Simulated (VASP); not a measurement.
TlSi: single point with PBE

The system is TlSi.

```xyz
2
Lattice="4.2922 0.0000 0.0000 0.0000 4.2922 0.0000 0.0000 0.0000 4.2922" Properties=species:S:1:pos:R:3 pbc="T T T"
Tl    0.0000    0.0000    0.0000
Si    2.1461    2.1461    2.1461
```

* Program: VASP 6.6.1
* Task: single point
* Functional: PBE
* Potentials or basis: VASP PAW PBE potentials, release 64 (Tl_d, Si)
* Cutoff: 400 eV
* k mesh: 8 × 8 × 8
* Occupations: fermi-dirac, width 0.1 eV
* Spin: no spin polarisation
* Dipole correction: no
* k mesh for the DOS: 12 × 12 × 12
* Occupations for the DOS: tetrahedron
* Further INCAR settings: ALGO = Normal; EDIFF = 1e-06

```yaml
Valence_electrons_inside_the_program's_atomic_spheres: Tl 11.09; Si 1.46
```

Levels at points of the mesh, in eV from the Fermi level:
| k point | band 7 | band 8 | band 9 | band 10 | band 11 | band 12 |
| --- | --- | --- | --- | --- | --- | --- |
| (0.00, 0.00, 0.00) | -3.87 | 0.41 | 0.41 | 0.41 | 4.88 | 4.88 |
| (0.50, 0.00, 0.00) | -5.85 | 0.92 | 1.38 | 1.38 | 1.81 | 3.83 |
| (0.50, 0.50, 0.00) | -4.93 | -1.87 | -1.87 | 1.62 | 4.67 | 4.67 |
| (0.50, 0.50, 0.50) | -4.26 | -0.34 | -0.34 | -0.34 | 0.91 | 0.91 |

Run time: 18 s on 1 thread of Intel Xeon 8481C, on a shared host, peak memory 0.19 GiB.

Caveat: spin-orbit coupling is left out, which moves the levels of the heavy elements; an odd number of electrons without spin polarisation forces a metal; a magnetic or distorted state may lie lower.
